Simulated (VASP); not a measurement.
## AcSi: single point with PBE

The system is AcSi.

```
Ac Si
1.0
     2.39770   -5.94073    0.00000
     2.39770    5.94073    0.00000
     0.00000    0.00000    4.15476
Ac Si
2 2
Direct
  0.85981 0.14019 0.25000
  0.14019 0.85981 0.75000
  0.56436 0.43564 0.25000
  0.43564 0.56436 0.75000
```

```
Program             : VASP 6.6.1
Task                : single point
Functional          : PBE
Potentials or basis : VASP PAW PBE potentials, release 64 (Ac, Si)
Cutoff              : 500 eV
k mesh              : 8 × 8 × 8
Occupations         : gaussian, width 0.05 eV
Spin                : no spin polarisation
```

| Property | Result |
| --- | --- |
| Pressure | -2.0 GPa |
| Largest force | 0.007 eV/Å |
| Band gap on the k mesh | zero (bands 15 and 16 overlap by 1.21 eV) |

Forces on the atoms (eV/Å):
```
Ac   0.000 -0.002  0.000
Ac   0.000  0.002  0.000
Si   0.000 -0.007  0.000
Si   0.000  0.007  0.000
```

Levels at points of the mesh, in eV from the Fermi level:
```csv
k point,band 13,band 14,band 15,band 16,band 17,band 18
"(0.00, 0.00, 0.00)",-1.99,-1.41,0.56,0.63,1.40,1.68
"(0.50, 0.00, 0.00)",-2.37,-1.61,0.47,0.54,0.74,1.86
"(0.50, 0.50, 0.00)",-2.03,-1.21,-1.15,0.78,1.14,1.50
"(0.00, 0.00, 0.50)",-2.27,-2.27,-0.53,-0.53,2.11,2.11
"(0.50, 0.00, 0.50)",-1.66,-1.66,0.27,0.27,2.40,2.40
"(0.50, 0.50, 0.50)",-1.86,-1.86,-0.14,-0.14,0.79,0.79
```

Run time: 8.8 min on 1 thread of AMD EPYC 7R13, with other jobs on the host, peak memory 0.44 GiB.

Caveat: spin-orbit coupling is left out, which moves the levels of the heavy elements.
